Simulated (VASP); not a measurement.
# InGaSe in VASP: further runs

Runs on InGaSe. Level: PBE. Tasks: single point, relaxation of cell and atoms.

Program: VASP 6.6.1. These are calculated values, not measurements. Logs are shortened: lines on timing, memory, paths and dates and some standing lists are left out, and cuts for length are marked.

**1. The cell of the first run**

The structure is tetragonal, space group P-4m2 (No. 115). The conventional cell has a = 5.139 Å, b = 5.139 Å, c = 5.743 Å, α = 90.00°, β = 90.00°, γ = 90.00°. Within 3.9 Å of In (site symmetry 2mm) lie 4 Ga at 2.97 to 2.98 Å and 4 Se at 3.00 to 3.02 Å and 4 In at 3.63 Å. Ga (site symmetry 2mm) has 2 Ga at 2.73 to 3.01 Å and 4 In at 2.97 to 2.98 Å and 4 Se at 3.63 Å within 3.7 Å. Se (site symmetry 2mm) has 2 Se at 2.61 to 3.14 Å and 4 In at 3.00 to 3.02 Å within 3.4 Å.

The cell was generated, and may not be a known phase.

**2. Single point, PBE**

INCAR reads:

```
PREC = Accurate
ENCUT = 500
EDIFF = 1E-6
ISMEAR = 0
SIGMA = 0.15
LREAL = False
LASPH = True
NELM = 120
ALGO = Normal
ISIF = 2
LWAVE = False
LCHARG = False
GGA = PE
NBANDS = 41
GGA_COMPAT = False
```

KPOINTS reads:

```
regular mesh
0
Gamma
  2 2 2
```

POSCAR reads:

```
InGaSe
1.0
    5.1391446839      0.0000000000      0.0000000000
    0.0000000000      5.1391446839      0.0000000000
    0.0000000000      0.0000000000      5.7427769015
In Ga Se
2 2 2
Direct
    0.0000000000      0.5000000000      0.9981401445
    0.5000000000      0.0000000000      0.0018598555
    0.0000000000      0.0000000000      0.2620424243
    0.0000000000      0.0000000000      0.7379575757
    0.5000000000      0.5000000000      0.7269471321
    0.5000000000      0.5000000000      0.2730528679
```

Potentials or basis: VASP PAW PBE potentials, release 64 (In_d, Ga_d, Se).

On the command line:

```
$ cat potpaw_PBE.64/In_d/POTCAR potpaw_PBE.64/Ga_d/POTCAR potpaw_PBE.64/Se/POTCAR > POTCAR
$ mpirun -np 1 vasp_std > vasp.out
```

OUTCAR:

```text
PREC = Accurate
   ENCUT = 500
   EDIFF = 1E-6
   ISMEAR = 0
   LREAL = False
   LASPH = True
   NELM = 120
   ISIF = 2
   GGA = PE

 ion  position               nearest neighbor table
   1  0.000  0.500  0.998-   4 2.97   4 2.97   3 2.98   3 2.98   5 3.00   5 3.00   6 3.02   6 3.02
                             2 3.63   2 3.63   2 3.63   2 3.63
   2  0.500  0.000  0.002-   3 2.97   3 2.97   4 2.98   4 2.98   6 3.00   6 3.00   5 3.02   5 3.02
                             1 3.63   1 3.63   1 3.63   1 3.63
   3  0.000  0.000  0.262-   4 2.73   2 2.97   2 2.97   1 2.98   1 2.98
   4  0.000  0.000  0.738-   3 2.73   1 2.97   1 2.97   2 2.98   2 2.98
   5  0.500  0.500  0.727-   6 2.61   1 3.00   1 3.00   2 3.02   2 3.02
   6  0.500  0.500  0.273-   5 2.61   2 3.00   2 3.00   1 3.02   1 3.02

  LATTYP: Found a simple tetragonal cell.
 ALAT       =     5.1391446839
 C/A-ratio  =     1.1174577201

  Lattice vectors:

 A1 = (   5.1391446839,   0.0000000000,   0.0000000000)
 A2 = (   0.0000000000,   5.1391446839,   0.0000000000)
 A3 = (   0.0000000000,   0.0000000000,   5.7427769015)

Analysis of symmetry for initial positions (statically):
=====================================================================
 Subroutine PRICEL returns:
 Original cell was already a primitive cell.

 Routine SETGRP: Setting up the symmetry group for a
 simple tetragonal supercell.

 Subroutine GETGRP returns: Found  8 space group operations
 (whereof  8 operations were pure point group operations)
 out of a pool of 16 trial point group operations.

The static configuration has the point symmetry D_2d.

Analysis of symmetry for dynamics (positions and initial velocities):
=====================================================================
 Subroutine PRICEL returns:
 Original cell was already a primitive cell.

 Routine SETGRP: Setting up the symmetry group for a
 simple tetragonal supercell.

 Subroutine GETGRP returns: Found  8 space group operations
 (whereof  8 operations were pure point group operations)
 out of a pool of 16 trial point group operations.

The dynamic configuration has the point symmetry D_2d.

 Subroutine INISYM returns: Found  8 space group operations
 (whereof  8 operations are pure point group operations),
 and found     1 'primitive' translations

----------------------------------------------------------------------------------------

                                     Primitive cell

  volume of cell :     151.6714

  direct lattice vectors                    reciprocal lattice vectors
     5.139144684  0.000000000  0.000000000     0.194584909  0.000000000  0.000000000
     0.000000000  5.139144684  0.000000000     0.000000000  0.194584909  0.000000000
     0.000000000  0.000000000  5.742776902     0.000000000  0.000000000  0.174131786

  length of vectors
     5.139144684  5.139144684  5.742776902     0.194584909  0.194584909  0.174131786

  position of ions in fractional coordinates (direct lattice)
     0.000000000  0.500000000  0.998140144
     0.500000000  0.000000000  0.001859856
     0.000000000  0.000000000  0.262042424
     0.000000000  0.000000000  0.737957576
     0.500000000  0.500000000  0.726947132
     0.500000000  0.500000000  0.273052868

  ion indices of the primitive-cell ions
   primitive index   ion index
                 1           1
                 2           2
                 3           3
                 4           4
                 5           5
                 6           6

----------------------------------------------------------------------------------------

 KPOINTS: regular mesh

Automatic generation of k-mesh.
 Grid dimensions read from file:
 generate k-points for:    2    2    2

 Generating k-lattice:

  Cartesian coordinates                     Fractional coordinates (reciprocal lattice)
     0.097292454  0.000000000  0.000000000     0.500000000  0.000000000  0.000000000
     0.000000000  0.097292454  0.000000000     0.000000000  0.500000000  0.000000000
     0.000000000  0.000000000  0.087065893     0.000000000  0.000000000  0.500000000

  Length of vectors
     0.097292454  0.097292454  0.087065893

  Shift w.r.t. Gamma in fractional coordinates (k-lattice)
     0.000000000  0.000000000  0.000000000

 Subroutine IBZKPT returns following result:
 ===========================================

 Found      6 irreducible k-points:

 Following reciprocal coordinates:
            Coordinates               Weight
  0.000000  0.000000  0.000000      1.000000
  0.500000  0.000000  0.000000      2.000000
  0.500000  0.500000  0.000000      1.000000
  0.000000  0.000000  0.500000      1.000000
  0.500000  0.000000  0.500000      2.000000
  0.500000  0.500000  0.500000      1.000000
   k-points           NKPTS =      6   k-points in BZ     NKDIM =      6   number of bands    NBANDS=     41
   number of dos      NEDOS =    301   number of ions     NIONS =      6
   total plane-waves  NPLWV =  67200
   dimension x,y,z NGX =    40 NGY =   40 NGZ =   42
   dimension x,y,z NGXF=    80 NGYF=   80 NGZF=   84
   ions per type =               2   2   2
   NGX,Y,Z   is equivalent  to a cutoff of  12.94, 12.94, 12.16 a.u.
   NGXF,Y,Z  is equivalent  to a cutoff of  25.88, 25.88, 24.32 a.u.
 SYSTEM =  unknown system
   PREC   = accura    normal or accurate (medium, high low for compatibility)
   ISTART =      0    job   : 0-new  1-cont  2-samecut
   ICHARG =      2    charge: 1-file 2-atom 10-const
   ISPIN  =      1    spin polarized calculation?
   LNONCOLLINEAR =      F non collinear calculations
   LSORBIT =      F    spin-orbit coupling
   LASPH  =      T    aspherical Exc in radial PAW
   ENCUT  =  500.0 eV  36.75 Ry    6.06 a.u.   9.37  9.37 10.47*2*pi/ulx,y,z
   NELM   =    120;   NELMIN=  2; NELMDL= -5     # of ELM steps
   EDIFF  = 0.1E-05   stopping-criterion for ELM
   LREAL  =      F    real-space projection
   EDIFFG = 0.1E-04   stopping-criterion for IOM
   NSW    =      0    number of steps for IOM
   IBRION =     -1    ionic relax: 0-MD 1-quasi-New 2-CG
   NFREE  =      0    steps in history (QN), initial steepest desc. (CG)
   ISIF   =      2    stress and relaxation
   ISYM   =      2    0-nonsym 1-usesym 2-fastsym
   POTIM  = 0.5000    time-step for ionic-motion
   TEBEG  =    0.0;   TEEND  =   0.0 temperature during run
   PSTRESS=    0.0 pullay stress
   NELECT =      64.0000    total number of electrons
   NUPDOWN=      -1.0000    fix difference up-down
   EMIN   =  10.00;   EMAX   =-10.00  energy-range for DOS
   EFERMI =   0.00;   METHOD = LEGACY
   ISMEAR =     0;   SIGMA  =   0.15  broadening in eV -4-tet -1-fermi 0-gaus
   EFERMI_NEDOS =   21; number of points for ismear=-14 and -15
   IALGO  =     38    algorithm
   IMIX   =      4    mixing-type and parameters
     AMIX     =   0.40;   BMIX     =  1.00
     AMIX_MAG =   1.60;   BMIX_MAG =  1.00
  volume/ion in A,a.u.               =      25.28       170.59
  Fermi-wavevector in a.u.,A,eV,Ry     =   1.227911  2.320416 20.514399  1.507766
  Thomas-Fermi vector in A             =   2.362857
   LORBIT       =      0    0 simple, 1 ext, 2 COOP (PROOUT), +10 PAW based schemes
   GGA     = PE    functional components
   LHFCALC =     F    Hartree Fock is set to
   AEXX    =    0.0000 exact exchange contribution
   IVDW    =     0    specifies the selected vdW correction
   LEPSILON=     F    determine dielectric tensor
   LRPA    =     F    only Hartree local field effects (RPA)
 non-spin polarized calculation
 Gauss-broadening in eV      SIGMA  =   0.15
  energy-cutoff  :      500.00
  volume of cell :      151.67
 maximum number of plane-waves:      3900
 NGX is ok and might be reduce to    40

 number of electron      63.9999999 magnetization

 Free energy of the ion-electron system (eV)
  ---------------------------------------------------
  ext. energy  EPLUGINS =         0.00000000
  ---------------------------------------------------
  free energy    TOTEN  =       -18.77170855 eV

  energy without entropy =      -18.77049715  energy(sigma->0) =      -18.77110285

 E-fermi :   4.8684     XC(G=0):  -9.6529

 val. band max:        4.5844624885   @ k =   0.0000   0.0000   0.0000
 cond. band min:       5.1650298050   @ k =   0.5000   0.0000   0.0000
 fundamental gap:      0.5805673165
 Fermi energy:         4.8684127460

 k-point     1 :       0.0000    0.0000    0.0000
  band No.  band energies     occupation
      1     -10.2396      2.00000
      2     -10.1241      2.00000
      3     -10.1063      2.00000
      4     -10.1048      2.00000
      5     -10.1048      2.00000
      6     -10.0972      2.00000
[... 33 lines left out ...]
     40       8.7655      0.00000
     41      10.0760      0.00000

 k-point     2 :       0.5000    0.0000    0.0000
  band No.  band energies     occupation
      1     -10.2108      2.00000
      2     -10.1898      2.00000
      3     -10.1264      2.00000
      4     -10.1150      2.00000
      5     -10.1027      2.00000
      6     -10.0748      2.00000
[... 33 lines left out ...]
     40       9.9400      0.00000
     41      10.0305      0.00000

 k-point     3 :       0.5000    0.5000    0.0000
  band No.  band energies     occupation
      1     -10.1992      2.00000
      2     -10.1922      2.00000
      3     -10.1922      2.00000
      4     -10.1607      2.00000
      5     -10.0971      2.00000
      6     -10.0682      2.00000
[... 33 lines left out ...]
     40      10.2313      0.00000
     41      10.3220      0.00000

 k-point     4 :       0.0000    0.0000    0.5000
  band No.  band energies     occupation
      1     -10.1134      2.00000
      2     -10.1110      2.00000
      3     -10.1110      2.00000
      4     -10.0968      2.00000
      5     -10.0955      2.00000
      6     -10.0658      2.00000
[... 33 lines left out ...]
     40       9.2522      0.00000
     41      10.4418      0.00000

 k-point     5 :       0.5000    0.0000    0.5000
  band No.  band energies     occupation
      1     -10.1476      2.00000
      2     -10.1193      2.00000
      3     -10.1083      2.00000
      4     -10.0930      2.00000
      5     -10.0868      2.00000
      6     -10.0639      2.00000
[... 33 lines left out ...]
     40      10.1317      0.00000
     41      11.0069      0.00000

 k-point     6 :       0.5000    0.5000    0.5000
  band No.  band energies     occupation
      1     -10.1701      2.00000
      2     -10.1549      2.00000
      3     -10.1284      2.00000
      4     -10.1284      2.00000
      5     -10.1252      2.00000
      6     -10.0566      2.00000
[... 33 lines left out ...]
     40      10.0494      0.00000
     41      10.3679      0.00000

------------------------ aborting loop because EDIFF is reached ----------------------------------------

  FORCE on cell =-STRESS in cart. coord.  units (eV):
  Direction    XX          YY          ZZ          XY          YZ          ZX
  --------------------------------------------------------------------------------------
  -------------------------------------------------------------------------------------
  Total       -0.1129013     -0.1129013     -0.1974489      0.0000000      0.0000000      0.0000000
  in kB       -1.1926310     -1.1926310     -2.0857476      0.0000000      0.0000000      0.0000000
  external PRESSURE =      -1.4903365 kB  Pullay stress =       0.0000000 kB

 VOLUME and BASIS-vectors are now :
 -----------------------------------------------------------------------------
  energy-cutoff  :      500.00
  volume of cell :      151.67
      direct lattice vectors                 reciprocal lattice vectors
     5.139144684  0.000000000  0.000000000     0.194584909  0.000000000  0.000000000
     0.000000000  5.139144684  0.000000000     0.000000000  0.194584909  0.000000000
     0.000000000  0.000000000  5.742776902     0.000000000  0.000000000  0.174131786

 POSITION                                       TOTAL-FORCE (eV/Angst)
 -----------------------------------------------------------------------------------
      0.00000      2.56957      5.73210         0.000000     -0.000000      0.013764
      2.56957      0.00000      0.01068        -0.000000     -0.000000     -0.013764
      0.00000      0.00000      1.50485         0.000000     -0.000000     -0.045098
      0.00000      0.00000      4.23793         0.000000     -0.000000      0.045098
      2.56957      2.56957      4.17470         0.000000      0.000000      0.023631
      2.56957      2.56957      1.56808         0.000000      0.000000     -0.023631
 -----------------------------------------------------------------------------------
    total drift:                               -0.000000      0.000000      0.000000

  FREE ENERGIE OF THE ION-ELECTRON SYSTEM (eV)
  ---------------------------------------------------
  free  energy   TOTEN  =       -18.7717085537 eV

  energy  without entropy=      -18.7704971507  energy(sigma->0) =      -18.77110285
```

It took 52 s on 1 thread of Intel Xeon 8481C, shared host; peak memory 0.25 GiB.

What came out:

* Free energy: -18.7717 eV
* Pressure: -0.1 GPa
* Largest force: 0.045 eV/Å
* Band gap on the k mesh: zero (bands 32 and 33 overlap by 1.59 eV)

Forces in eV/Å, atoms in the order of the input:
```
In   0.000  0.000  0.014
In   0.000  0.000 -0.014
Ga   0.000  0.000 -0.045
Ga   0.000  0.000  0.045
Se   0.000  0.000  0.024
Se   0.000  0.000 -0.024
```

Caveat: the k points lie up to 0.61 Å⁻¹ apart, too coarse for converged energies and pressures of a metal; spin-orbit coupling is left out, which moves the levels of the heavy elements.

**3. Relaxation of cell and atoms, PBE**

INCAR reads:

```
SYSTEM = InGaSe
ALGO = Normal ; EDIFF = 1E-7
EDIFFG = -0.08 ; ENCUT = 500
GGA = PE ; GGA_COMPAT = .FALSE.
IBRION = 2 ; ISIF = 3
ISMEAR = 0 ; LASPH = .TRUE.
LCHARG = .FALSE. ; LREAL = .FALSE.
LWAVE = .FALSE. ; NELM = 120
NELMIN = 4 ; NSW = 36
PREC = Accurate ; SIGMA = 0.15
```

KPOINTS reads:

```
k-points
0
G
  4 4 3
  0 0 0
```

POSCAR reads:

```
InGaSe
1.0
    3.9255327400      0.0000000000      0.0000000000
    0.0000000000      3.9255327400      0.0000000000
    0.0000000000      0.0000000000      5.3567987900
In Ga Se
1 1 1
Direct
    0.0000000000      0.0000000000      0.0000000000
    0.5000000000      0.5000000000      0.5000000000
    0.0000000000      0.0000000000      0.5000000000
```

Potentials or basis: VASP PAW PBE potentials, release 64 (In_d, Ga_d, Se).

On the command line:

```
$ cat potpaw_PBE.64/In_d/POTCAR potpaw_PBE.64/Ga_d/POTCAR potpaw_PBE.64/Se/POTCAR > POTCAR
$ mpirun -np 1 vasp_std > vasp.out
```

Run time: 2.8 min. Hardware: 1 thread of Intel Xeon (Emerald Rapids), shared host; peak memory 0.2 GiB.

The run converged. Its results:

```yaml
Free_energy: -9.0578 eV
Relaxed_volume: 31.22 Å³/atom
Relaxed_cell: a = 3.784 Å, b = 3.784 Å, c = 6.542 Å, α = 90.00°, β = 90.00°, γ = 90.00°
Space_group_after_relaxing_to_0.1_Å: P4/mmm (No. 123)
Energy_gained_by_relaxing: 200.6 meV/atom
Ionic_steps: 10
Pressure_after_relaxing: -0.1 GPa
Band_gap_on_the_k_mesh: zero (bands 16 and 17 overlap by 1.24 eV)
```

Stress tensor (GPa, compression positive):
```
 0.00  0.00  0.00
 0.00  0.00  0.00
 0.00  0.00 -0.19
```

Step by step:
```tsv
step	energy change (eV)	largest force (eV/Å)	pressure (GPa)	volume (Å³)
1	0.0000	0.0000	4.62	82.55
2	-0.3594	0.0000	0.57	92.25
3	-0.4385	0.0000	-1.32	98.99
4	-0.4401	0.0000	-1.68	100.52
5	-0.5533	0.0000	-1.44	97.92
6	-0.5296	0.0000	1.33	92.49
7	-0.5961	0.0000	-0.74	95.87
8	-0.5976	0.0000	-0.46	95.37
9	-0.5976	0.0000	-0.52	95.48
10	-0.6017	0.0000	-0.06	93.67
```

Final structure:
```cif
data_structure
_symmetry_space_group_name_H-M 'P 1'
_symmetry_Int_Tables_number 1
_cell_length_a 3.7839
_cell_length_b 3.7839
_cell_length_c 6.5424
_cell_angle_alpha 90.000
_cell_angle_beta 90.000
_cell_angle_gamma 90.000
_cell_volume 93.67
loop_
_atom_site_label
_atom_site_type_symbol
_atom_site_fract_x
_atom_site_fract_y
_atom_site_fract_z
_atom_site_occupancy
In1 In 0.00000 0.00000 0.00000 1
Ga1 Ga 0.50000 0.50000 0.50000 1
Se1 Se 0.00000 0.00000 0.50000 1
```

Levels at points of the mesh, in eV from the Fermi level:
```csv
k point,band 13,band 14,band 15,band 16,band 17,band 18,band 19,band 20
"(0.00, 0.00, 0.00)",-4.41,-3.27,-2.76,-2.76,2.81,4.53,4.53,4.85
"(0.50, 0.00, 0.00)",-4.18,-3.25,-1.49,-0.84,0.42,2.12,2.30,3.01
"(0.50, 0.50, 0.00)",-5.27,-4.72,-2.67,-2.65,0.57,0.57,2.14,4.27
```

Caveat: the k points lie up to 0.42 Å⁻¹ apart in the final cell, too coarse for converged energies and pressures of a metal; a cell axis changed by over 15 % at a fixed basis, so the end point is rough; spin-orbit coupling is left out, which moves the levels of the heavy elements.

(Continued in part 2 of 2.)

The gap in the log of VASP goes by the Fermi energy; the results here count the filled bands.